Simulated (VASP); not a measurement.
Runs of VASP 6.6.1 on Sn. The structure is that of space group I4_1/amd (No. 141), or close to it. The cells are those of the table. 

| cell | gap on the mesh (eV) | pressure (GPa) |
| --- | --- | --- |
| a = 4.421, b = 4.421, c = 4.590 Å, angles 58.7, 58.7, 62.5°, 2 atoms | - | 6.2 |
| a = 4.260, b = 4.260, c = 4.590 Å, angles 57.4, 57.4, 65.2°, 2 atoms | none | (a) |
| a = 4.946, b = 4.946, c = 4.590 Å, angles 62.4, 62.4, 55.3°, 2 atoms | none | -3.5 |
| a = 4.339, b = 4.339, c = 4.590 Å, angles 58.1, 58.1, 63.9°, 2 atoms | none | 9.2 |

Alike in all rows: task single point; level r2SCAN; potentials or basis VASP PAW PBE potentials, release 64 (Sn_d); no spin polarisation; k mesh 12 × 12 × 12; cutoff (eV) 520; smearing gaussian 0.15 eV.

Task: Fill in the values left out.

Result: (a) 12.6.

Caveats: the PAW data sets were made with another functional, which shifts forces and pressure a little; spin-orbit coupling is left out, which moves the levels of the heavy elements; the cell stands under pressure (at least some runs); the stress differs along the axes, from -7 to -2 GPa (at least some runs).

A k mesh can miss the band edges, and the runs leave out spin-orbit coupling on Sn.

A gap of «none» marks levels without a gap at the run's occupations.

Timing: 4 timed runs behind this (r2SCAN single point; inputs of 2 atoms) took 7.1 to 25 min of wall time each, on one MPI rank of Intel Xeon 8481C. Launch command: `mpirun -np 1 vasp_std > vasp.out`. The hosts were shared, so the times are rough.
